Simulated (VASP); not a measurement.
**Ca4F: relaxation of the atoms with PBEsol**

System: Ca4F, a slab with vacuum.

```
CELL_PARAMETERS angstrom
4.32301 0.00000 0.00000
0.00000 4.32301 0.00000
0.00000 0.00000 25.48452
ATOMIC_POSITIONS crystal
Ca 0.50000 0.50000 0.33354
Ca 0.00000 0.00000 0.41835
Ca 0.50000 0.50000 0.50010
Ca 0.00000 0.00000 0.58689
F 0.00000 0.00000 0.67871
```

```json
{
 "Program": "VASP 6.6.1",
 "Task": "relaxation of the atoms",
 "Functional": "PBEsol",
 "Potentials or basis": "VASP PAW PBE potentials, release 64 (Ca_sv, F)",
 "Cutoff": "520 eV",
 "k mesh": "7 × 7 × 1",
 "Occupations": "gaussian, width 0.1 eV",
 "Spin": "no spin polarisation",
 "Dipole correction": "yes",
 "Atoms held fixed (from 0)": "[0, 1]",
 "Further INCAR settings": "ALGO = Normal; EDIFF = 1e-06; IBRION = 2; EDIFFG = -0.03; NSW = 90"
}
```

The energy gained by relaxing is 237.1 meV/atom. The ionic steps are 22. The band gap on the k mesh is zero (an odd number of electrons rules out a gap without spin polarisation).

Step by step:
```csv
step,energy change (eV),largest force on free atoms (eV/Å),pressure (GPa)
1,0.0000,3.8948,-0.79
2,-1.1038,1.6253,-0.33
3,-1.1708,0.4386,0.03
4,-1.1736,0.1327,-0.05
5,-1.1734,0.2018,-0.01
6,-1.1742,0.2237,-0.07
7,-1.1744,0.1442,-0.05
8,-1.1757,0.1267,-0.05
9,-1.1785,0.0755,-0.06
10,-1.1783,0.0966,-0.06
11,-1.1793,0.0358,-0.06
12,-1.1796,0.0352,-0.06
13,-1.1803,0.0692,-0.06
14,-1.1814,0.1337,-0.06
15,-1.1824,0.2686,-0.06
16,-1.1824,0.2672,-0.06
17,-1.1825,0.2635,-0.07
18,-1.1826,0.2546,-0.07
19,-1.1829,0.2395,-0.07
20,-1.1835,0.2102,-0.09
21,-1.1844,0.1439,-0.11
22,-1.1853,0.0223,-0.16
```

Final structure:
```
CELL_PARAMETERS angstrom
4.32301 0.00000 0.00000
0.00000 4.32301 0.00000
0.00000 0.00000 25.48452
ATOMIC_POSITIONS crystal
Ca 0.50000 0.50000 0.33354
Ca 0.00000 0.00000 0.41835
Ca 0.50000 0.50000 0.50105
Ca 0.00000 0.00000 0.60323
F 0.00000 0.00000 0.67773
```

Levels at points of the mesh, in eV from the Fermi level:
```
           k point  band 19  band 20  band 21  band 22  band 23  band 24  band 25  band 26  band 27  band 28
(0.00, 0.00, 0.00)    -3.12    -2.96    -2.96    -2.47    -1.13     0.00     0.23     0.80     1.08     2.05
```

It took 36 min on 1 thread of Intel Xeon 8481C, with other jobs on the host, peak memory 0.57 GiB.

Caveat: the PAW data sets were made with another functional, which shifts forces and pressure a little.
